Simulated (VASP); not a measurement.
Input of a VASP 6.6.1 run:

The input INCAR:

```
SYSTEM = Sc4Al
PREC = Accurate
ENCUT = 520
EDIFF = 1E-7
ISMEAR = 0
SIGMA = 0.2
LREAL = .FALSE.
LASPH = .TRUE.
NELM = 100
ALGO = Fast
ISIF = 2
LWAVE = .FALSE.
LCHARG = .FALSE.
GGA = PE
NBANDS = 58
```

File KPOINTS:

```
Automatic mesh
0
G
  4 4 4
  0 0 0
```

File POSCAR:

```
Sc4Al
1.0
   -3.5109882322     -3.5394698036      2.2340630223
   -3.5423934291      3.5708598877      2.2356359116
   -7.0518792109      0.0304969411     -4.4664493312
Sc Al
8 2
Direct
    0.0035822805      0.6050205462      0.8039019366
    0.5026202710      0.1055932135      0.3046341527
    0.5072193078      0.2925873772      0.8996446744
    0.0073526445      0.7920094817      0.3995879903
    0.9923919083      0.2076512019      0.6005346872
    0.4927307872      0.7082939292      0.1000146680
    0.4974175399      0.8943360198      0.6960582238
    0.9969500619      0.3946488653      0.1957110334
   -0.0000583409      0.0001707180     -0.0001529416
    0.4997935398      0.4996886473      0.5000655751
```

Potentials or basis: VASP PAW PBE potentials, release 64 (Sc_sv, Al).

Run with:

```bash
$ cat potpaw_PBE.64/Sc_sv/POTCAR potpaw_PBE.64/Al/POTCAR > POTCAR
$ mpirun -np 1 vasp_std > vasp.out
```

(1) Predict the largest force.

(2) Estimate the band gap on the k mesh.

(3) Predict the pressure.

Answers

(1) 0.029 eV/Å.

(2) zero (bands 47 and 48 overlap by 0.23 eV).

(3) 0.0 GPa.

The PBE single point behind this (10 atoms in its input) took 15 min on one MPI rank of AMD EPYC 7R13 (Zen 3). The host was shared with other jobs, which can slow a run.
